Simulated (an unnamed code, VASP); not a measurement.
# Ga in VASP and in the unnamed code

```xyz
4
Lattice="2.2179 -3.7419 0.0000 2.2179 3.7419 0.0000 0.0000 0.0000 4.4250" Properties=species:S:1:pos:R:3 pbc="T T T"
Ga    2.2179   -2.5772    0.3803
Ga    2.2179   -1.1648    2.5928
Ga    2.2179    2.5772    4.0447
Ga    2.2179    1.1648    1.8322
```

Alike in both runs: task single point; functional LDA; k mesh 12 × 12 × 10; occupations fermi-dirac, width 0.1 eV; no spin polarisation.

|  | VASP | unnamed code |
| --- | --- | --- |
| version | VASP 6.6.1 | unnamed code |
| potentials or method | VASP PAW LDA potentials, release 64 (Ga_d) | plane waves (420 eV) with PAW, scalar-relativistic |
| plane-wave cutoff (eV) | 520 | 420 |
| valence electrons in the cell | 52 | 52 |

VASP gave:

| Quantity | Value |
| --- | --- |
| pressure (GPa) | 0.2 |
| traceless stress, the component that is largest in VASP (GPa) | -0.17 |

Question: Which values does the unnamed code return?

Answer: Pressure (GPa): 0.0; traceless stress, the component that is largest in VASP (GPa): -0.14.

The unnamed code warns that its potentials were made for another functional, while VASP's fit it. LDA's correlation is that of Perdew and Zunger in VASP and of Perdew and Wang (1992) in the unnamed code.

Run times:

- unnamed code: 16 s of wall time on 2 threads of an Arm Neoverse V2, started by `dft run input.yaml --threads 2 --pin off --max-ram 5120MiB --backend cpu --events-out ev --progress --plain --runs-dir out`.

Each time is that of a single run on a shared host, so it is rough. A run may also have computed things that aren't shown. The unnamed code was a development build.
